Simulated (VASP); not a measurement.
# In (P6_3/mmc) in VASP: settings compared

Aim: see how the results for In move with the level of theory and the settings. Levels: RPBE, PBEsol-based screened hybrid with 25 % exact exchange. Tasks: single point, relaxation of cell and atoms.

All numbers are computed with VASP 6.6.1; they aren't measurements. Logs are shortened: lines on timing, memory, paths and dates and some standing lists are left out, and cuts for length are marked.

## Step 1: The cell of the first run

It takes space group P6_3/mmc (No. 194, hexagonal). The conventional cell has a = 3.426 Å, b = 3.426 Å, c = 5.634 Å, α = 90.00°, β = 90.00°, γ = 120.00°. Within 4.5 Å of In (site symmetry -6m2) lie 12 In at 3.43 to 3.44 Å.

This isn't the form of In at room conditions, which is tetragonal.

## Step 2: Single point, RPBE, non-collinear spin, zero start, spin-orbit coupling

INCAR reads:

```
ALGO = Normal
EDIFF = 1E-6
ENCUT = 520
GGA = RP
GGA_COMPAT = False
ISIF = 2
ISMEAR = 1
LASPH = True
LCHARG = False
LORBIT = 11
LORBMOM = True
LREAL = False
LSORBIT = True
LWAVE = False
MAGMOM = 0 0 0 0 0 0
NBANDS = 38
NELM = 150
PREC = Accurate
SIGMA = 0.2
```

KPOINTS reads:

```
k-points
0
Gamma
  7 7 4
```

POSCAR reads:

```
In
1.0
    3.4261495213      0.0000000000      0.0000000000
   -1.7130747607      2.9671325226      0.0000000000
    0.0000000000      0.0000000000      5.6343986556
In
2
Direct
    0.6666666667      0.3333333333      0.7500000000
    0.3333333333      0.6666666667      0.2500000000
```

Potentials or basis: VASP PAW PBE potentials, release 64 (In_d).

Run with:

```bash
$ cat potpaw_PBE.64/In_d/POTCAR > POTCAR
$ mpirun -np 1 vasp_ncl > vasp.out
```

OUTCAR:

```text
EDIFF = 1E-6
   ENCUT = 520
   GGA = RP
   ISIF = 2
   ISMEAR = 1
   LASPH = True
   LORBIT = 11
   LREAL = False
   LSORBIT = True
   NELM = 150
   PREC = Accurate

 ion  position               nearest neighbor table
   1  0.667  0.333  0.750-   2 3.44   2 3.44   2 3.44   2 3.44   2 3.44   2 3.44
   2  0.333  0.667  0.250-   1 3.44   1 3.44   1 3.44   1 3.44   1 3.44   1 3.44

  LATTYP: Found a hexagonal cell.
 ALAT       =     3.4261495213
 C/A-ratio  =     1.6445279520

  Lattice vectors:

 A1 = (   3.4261495213,   0.0000000000,   0.0000000000)
 A2 = (  -1.7130747607,   2.9671325226,   0.0000000000)
 A3 = (   0.0000000000,   0.0000000000,   5.6343986556)

Analysis of symmetry for initial positions (statically):
=====================================================================
 Subroutine PRICEL returns:
 Original cell was already a primitive cell.

 Routine SETGRP: Setting up the symmetry group for a
 hexagonal supercell.

 Subroutine GETGRP returns: Found 24 space group operations
 (whereof 12 operations were pure point group operations)
 out of a pool of 24 trial point group operations.

The static configuration has the point symmetry D_3d.
 The point group associated with its full space group is D_6h.

Analysis of symmetry for dynamics (positions and initial velocities):
=====================================================================
 Subroutine PRICEL returns:
 Original cell was already a primitive cell.

 Routine SETGRP: Setting up the symmetry group for a
 hexagonal supercell.

 Subroutine GETGRP returns: Found 24 space group operations
 (whereof 12 operations were pure point group operations)
 out of a pool of 24 trial point group operations.

The dynamic configuration has the point symmetry D_3d.
 The point group associated with its full space group is D_6h.

Analysis of structural, dynamic, and magnetic symmetry:
=====================================================================
 Subroutine PRICEL returns:
 Original cell was already a primitive cell.

 Routine SETGRP: Setting up the symmetry group for a
 hexagonal supercell.

 Subroutine GETGRP returns: Found 24 space group operations
 (whereof 12 operations were pure point group operations)
 out of a pool of 24 trial point group operations.

The overall configuration has the point symmetry D_3d.
 The point group associated with its full space group is D_6h.

 Subroutine INISYM returns: Found 24 space group operations
 (whereof 12 operations are pure point group operations),
 and found     1 'primitive' translations

----------------------------------------------------------------------------------------

                                     Primitive cell

  volume of cell :      57.2784

  direct lattice vectors                    reciprocal lattice vectors
     3.426149521  0.000000000  0.000000000     0.291872843  0.168512864  0.000000000
    -1.713074761  2.967132523  0.000000000     0.000000000  0.337025729  0.000000000
     0.000000000  0.000000000  5.634398656     0.000000000  0.000000000  0.177481229

  length of vectors
     3.426149521  3.426149521  5.634398656     0.337025729  0.337025729  0.177481229

  position of ions in fractional coordinates (direct lattice)
     0.666666667  0.333333333  0.750000000
     0.333333333  0.666666667  0.250000000

  ion indices of the primitive-cell ions
   primitive index   ion index
                 1           1
                 2           2

----------------------------------------------------------------------------------------

 KPOINTS: k-points

Automatic generation of k-mesh.
 Grid dimensions read from file:
 generate k-points for:    7    7    4

 Generating k-lattice:

  Cartesian coordinates                     Fractional coordinates (reciprocal lattice)
     0.041696120  0.024073266  0.000000000     0.142857143  0.000000000  0.000000000
     0.000000000  0.048146533  0.000000000     0.000000000  0.142857143  0.000000000
     0.000000000  0.000000000  0.044370307     0.000000000  0.000000000  0.250000000

  Length of vectors
     0.048146533  0.048146533  0.044370307

  Shift w.r.t. Gamma in fractional coordinates (k-lattice)
     0.000000000  0.000000000  0.000000000

 Subroutine IBZKPT returns following result:
 ===========================================

 Found     24 irreducible k-points:

 Following reciprocal coordinates:
            Coordinates               Weight
  0.000000  0.000000  0.000000      1.000000
  0.142857 -0.000000  0.000000      6.000000
  0.285714  0.000000  0.000000      6.000000
  0.428571  0.000000  0.000000      6.000000
  0.142857  0.142857  0.000000      6.000000
  0.285714  0.142857  0.000000     12.000000
[... 45 lines left out ...]
   TEBEG  =    0.0;   TEEND  =   0.0 temperature during run
   PSTRESS=    0.0 pullay stress
   NELECT =      26.0000    total number of electrons
   NUPDOWN=      -1.0000    fix difference up-down
   EMIN   =  10.00;   EMAX   =-10.00  energy-range for DOS
   EFERMI =   0.00;   METHOD = LEGACY
   ISMEAR =     1;   SIGMA  =   0.20  broadening in eV -4-tet -1-fermi 0-gaus
   EFERMI_NEDOS =   21; number of points for ismear=-14 and -15
   IALGO  =     38    algorithm
   IMIX   =      4    mixing-type and parameters
     AMIX     =   0.40;   BMIX     =  1.00
     AMIX_MAG =   1.60;   BMIX_MAG =  1.00
  volume/ion in A,a.u.               =      28.64       193.27
  Fermi-wavevector in a.u.,A,eV,Ry     =   1.258159  2.377577 21.537548  1.582965
  Thomas-Fermi vector in A             =   2.391783
   LORBIT       =     11    0 simple, 1 ext, 2 COOP (PROOUT), +10 PAW based schemes
   GGA     = RP    functional components
   LHFCALC =     F    Hartree Fock is set to
   AEXX    =    0.0000 exact exchange contribution
   IVDW    =     0    specifies the selected vdW correction
   LEPSILON=     F    determine dielectric tensor
   LRPA    =     F    only Hartree local field effects (RPA)
 Methfessel and Paxton  Order N= 1 SIGMA  =   0.20
  energy-cutoff  :      520.00
  volume of cell :       57.28
 maximum number of plane-waves:      3106
 NGX is ok and might be reduce to    28

 number of electron      26.0000000 magnetization       0.0000000      0.0000000      0.0000000

 number of electron      26.0000002 magnetization       0.0000000     -0.0000000      0.0000000

 number of electron      26.0000002 magnetization       0.0000000     -0.0000000     -0.0000000

 number of electron      26.0000002 magnetization      -0.0000000     -0.0000000     -0.0000000

 Free energy of the ion-electron system (eV)
  ---------------------------------------------------
  ext. energy  EPLUGINS =         0.00000000
  ---------------------------------------------------
  free energy    TOTEN  =        -4.44156817 eV

  energy without entropy =       -4.44494390  energy(sigma->0) =       -4.44269342

 E-fermi :   6.7119     XC(G=0):  -9.7350

 val. band max:        6.6728454543   @ k =   0.4286   0.1429   0.0000
 cond. band min:       6.7544471345   @ k =   0.4286   0.0000   0.2500
 fundamental gap:      0.0816016803
 Fermi energy:         6.7119440960

 k-point     1 :       0.0000    0.0000    0.0000
  band No.  band energies     occupation
      1      -8.4050      1.00000
      2      -8.4050      1.00000
      3      -8.4045      1.00000
      4      -8.4045      1.00000
      5      -8.3999      1.00000
      6      -8.3999      1.00000
[... 973 lines left out ...]
     37      16.7725      0.00000
     38      16.7761      0.00000

------------------------ aborting loop because EDIFF is reached ----------------------------------------

  FORCE on cell =-STRESS in cart. coord.  units (eV):
  Direction    XX          YY          ZZ          XY          YZ          ZX
  --------------------------------------------------------------------------------------
  -------------------------------------------------------------------------------------
  Total       -0.0103098     -0.0103098     -0.0131201      0.0000000      0.0000000      0.0000000
  in kB       -0.2883836     -0.2883836     -0.3669910      0.0000000      0.0000000      0.0000000
  external PRESSURE =      -0.3145861 kB  Pullay stress =       0.0000000 kB

 VOLUME and BASIS-vectors are now :
 -----------------------------------------------------------------------------
  energy-cutoff  :      520.00
  volume of cell :       57.28
      direct lattice vectors                 reciprocal lattice vectors
     3.426149521  0.000000000  0.000000000     0.291872843  0.168512864  0.000000000
    -1.713074761  2.967132523  0.000000000     0.000000000  0.337025729  0.000000000
     0.000000000  0.000000000  5.634398656     0.000000000  0.000000000  0.177481229

 POSITION                                       TOTAL-FORCE (eV/Angst)
 -----------------------------------------------------------------------------------
      1.71307      0.98904      4.22580         0.000000      0.000000      0.000000
     -0.00000      1.97809      1.40860        -0.000000      0.000000     -0.000000
 -----------------------------------------------------------------------------------
    total drift:                                0.000000      0.000000      0.000000

  FREE ENERGIE OF THE ION-ELECTRON SYSTEM (eV)
  ---------------------------------------------------
  free  energy   TOTEN  =        -4.4415681733 eV

  energy  without entropy=       -4.4449439033  energy(sigma->0) =       -4.44269342

 orbital moment (x)

 # of ion     p       d       tot
 ----------------------------------------
  1        -0.000  -0.000  -0.000
  2        -0.000   0.000  -0.000
 ----------------------------------------
           -0.000  -0.000  -0.000

 orbital moment (y)

 # of ion     p       d       tot
 ----------------------------------------
  1         0.000   0.000   0.000
  2         0.000   0.000   0.000
 ----------------------------------------
            0.000   0.000   0.000

 orbital moment (z)

 # of ion     p       d       tot
 ----------------------------------------
  1         0.000   0.000   0.000
  2         0.000  -0.000  -0.000
 ----------------------------------------
            0.000   0.000   0.000

 Spin-Orbit-Coupling matrix elements

 Ion:    1  E_soc:     -0.0658531
 l=   1
     0.0000000    -0.0045697    -0.0049024
    -0.0045697     0.0000000    -0.0045697
    -0.0049024    -0.0045697     0.0000000
 l=   2
     0.0000000    -0.0012586     0.0000000    -0.0012586    -0.0050170
    -0.0012586     0.0000000    -0.0037846    -0.0012642    -0.0012586
     0.0000000    -0.0037846     0.0000000    -0.0037846     0.0000000
    -0.0012586    -0.0012642    -0.0037846     0.0000000    -0.0012586
    -0.0050170    -0.0012586     0.0000000    -0.0012586     0.0000000
 l=   3
     0.0000000     0.0000000     0.0000000     0.0000000     0.0000000     0.0000000     0.0000000
     0.0000000     0.0000000     0.0000000     0.0000000     0.0000000     0.0000000     0.0000000
     0.0000000     0.0000000     0.0000000     0.0000000     0.0000000     0.0000000     0.0000000
     0.0000000     0.0000000     0.0000000     0.0000000     0.0000000     0.0000000     0.0000000
     0.0000000     0.0000000     0.0000000     0.0000000     0.0000000     0.0000000     0.0000000
     0.0000000     0.0000000     0.0000000     0.0000000     0.0000000     0.0000000     0.0000000
     0.0000000     0.0000000     0.0000000     0.0000000     0.0000000     0.0000000     0.0000000

 Ion:    2  E_soc:     -0.0658531
 l=   1
     0.0000000    -0.0045697    -0.0049024
    -0.0045697     0.0000000    -0.0045697
    -0.0049024    -0.0045697     0.0000000
 l=   2
     0.0000000    -0.0012586     0.0000000    -0.0012586    -0.0050170
    -0.0012586     0.0000000    -0.0037846    -0.0012642    -0.0012586
     0.0000000    -0.0037846     0.0000000    -0.0037846     0.0000000
    -0.0012586    -0.0012642    -0.0037846     0.0000000    -0.0012586
    -0.0050170    -0.0012586     0.0000000    -0.0012586     0.0000000
 l=   3
     0.0000000     0.0000000     0.0000000     0.0000000     0.0000000     0.0000000     0.0000000
     0.0000000     0.0000000     0.0000000     0.0000000     0.0000000     0.0000000     0.0000000
     0.0000000     0.0000000     0.0000000     0.0000000     0.0000000     0.0000000     0.0000000
     0.0000000     0.0000000     0.0000000     0.0000000     0.0000000     0.0000000     0.0000000
     0.0000000     0.0000000     0.0000000     0.0000000     0.0000000     0.0000000     0.0000000
     0.0000000     0.0000000     0.0000000     0.0000000     0.0000000     0.0000000     0.0000000
     0.0000000     0.0000000     0.0000000     0.0000000     0.0000000     0.0000000     0.0000000

 total charge

# of ion       s       p       d       tot
------------------------------------------
    1        1.002   0.438   9.845  11.285
    2        1.002   0.438   9.845  11.285
--------------------------------------------------
tot          2.004   0.876  19.691  22.571

 magnetization (x)

# of ion       s       p       d       tot
------------------------------------------
    1        0.000   0.000  -0.000  -0.000
    2        0.000   0.000   0.000   0.000
--------------------------------------------------
tot          0.000   0.000  -0.000   0.000

 magnetization (y)

# of ion       s       p       d       tot
------------------------------------------
    1        0.000   0.000   0.000   0.000
    2        0.000  -0.000   0.000  -0.000
--------------------------------------------------
tot          0.000  -0.000   0.000  -0.000

 magnetization (z)

# of ion       s       p       d       tot
------------------------------------------
    1        0.000   0.000   0.000   0.000
    2        0.000   0.000   0.000   0.000
--------------------------------------------------
tot          0.000   0.000   0.000   0.000
```

Wall time 42 s (1 thread of Intel Xeon 6975P-C (Granite Rapids), shared host); peak memory 0.33 GiB.

What came out:

- Free energy: -4.4416 eV
- Pressure: 0.0 GPa
- Net moment: 0.00 μB per cell
- Valence electrons inside the program's atomic spheres: In 11.29

Moments on the atoms (μB; x, y, z):
```
In  0.00 0.00 0.00
In  0.00 0.00 0.00
```

Caveat: the PAW data sets were made with another functional, which shifts forces and pressure a little.

## Step 3: Relaxation of cell and atoms, RPBE, non-collinear spin, zero start, spin-orbit coupling

This run uses another cell than the first one, of 26.54 Å³/atom.

INCAR reads:

```
PREC     = Accurate       # precision mode
ENCUT    = 600            # plane-wave cutoff, eV
EDIFF    = 1E-7           # SCF threshold, eV
ISMEAR   = 1              # smearing method
SIGMA    = 0.2            # smearing width, eV
LREAL    = False          # projectors in reciprocal space
LASPH    = True           # aspherical terms in the spheres
NELM     = 150            # most SCF steps
ALGO     = Normal         # electronic algorithm
ISIF     = 3              # what is computed and relaxed
LWAVE    = False          # write WAVECAR
LCHARG   = False          # write CHGCAR
LNONCOLLINEAR= True           # non-collinear magnetism
MAGMOM   = 0 0 0 0 0 0    # initial moments
LORBIT   = 11             # projections on sites
LSORBIT  = True           # spin-orbit coupling
GGA_COMPAT= False        
LORBMOM  = True         
GGA      = RP             # functional
IBRION   = 2              # ionic algorithm
NSW      = 80             # ionic steps
EDIFFG   = -0.005         # ionic threshold
```

KPOINTS reads:

```
regular mesh
0
Gamma
  7 7 4
```

POSCAR reads:

```
In
1.0
    3.3354847820      0.0000000000      0.0000000000
   -1.6677423910      2.8886145552      0.0000000000
    0.0000000000      0.0000000000      5.5091429200
In
2
Direct
    0.6666666667      0.3333333333      0.7500000000
    0.3333333333      0.6666666667      0.2500000000
```

Potentials or basis: VASP PAW PBE potentials, release 64 (In_d).

Run with:

```bash
$ cat potpaw_PBE.64/In_d/POTCAR > POTCAR
$ mpirun -np 1 vasp_ncl > vasp.out
```

Run time: 4.7 min. Hardware: 1 thread of Intel Xeon 6975P-C (Granite Rapids), shared host; peak memory 0.38 GiB.

It converged, with:

| Quantity | Value |
| --- | --- |
| Free energy | -4.4404 eV |
| Relaxed volume | 28.66 Å³/atom |
| Relaxed cell | a = 3.427 Å, b = 3.427 Å, c = 5.636 Å, α = 90.00°, β = 90.00°, γ = 120.00° |
| Space group after relaxing (to 0.1 Å) | P6_3/mmc (No. 194) |
| Energy gained by relaxing | 17.5 meV/atom |
| Ionic steps | 8 |
| Pressure after relaxing | 0.0 GPa |
| Net moment | 0.00 μB per cell |
| Valence electrons inside the program's atomic spheres | In 11.29 |

The path:
| step | energy change (eV) | largest force (eV/Å) | pressure (GPa) | volume (Å³) |
| --- | --- | --- | --- | --- |
| 1 | 0.0000 | 0.0000 | 2.79 | 53.08 |
| 2 | -0.0341 | 0.0000 | 0.39 | 56.71 |
| 3 | -0.0343 | 0.0000 | -0.08 | 57.43 |
| 4 | -0.0345 | 0.0000 | 0.04 | 57.20 |
| 5 | -0.0345 | 0.0000 | 0.09 | 57.12 |
| 6 | -0.0350 | 0.0000 | 0.03 | 57.28 |
| 7 | -0.0350 | 0.0000 | 0.02 | 57.28 |
| 8 | -0.0350 | 0.0000 | 0.00 | 57.32 |

Final structure:
```
CELL_PARAMETERS angstrom
3.42684 0.00000 0.00000
-1.71342 2.96773 0.00000
0.00000 0.00000 5.63602
ATOMIC_POSITIONS crystal
In 0.66667 0.33333 0.75000
In 0.33333 0.66667 0.25000
```

Moments on the atoms (μB; x, y, z):
```
In  0.00 0.00 0.00
In  0.00 0.00 0.00
```

Caveat: the PAW data sets were made with another functional, which shifts forces and pressure a little.

(Part 1 of 2 ends here.)
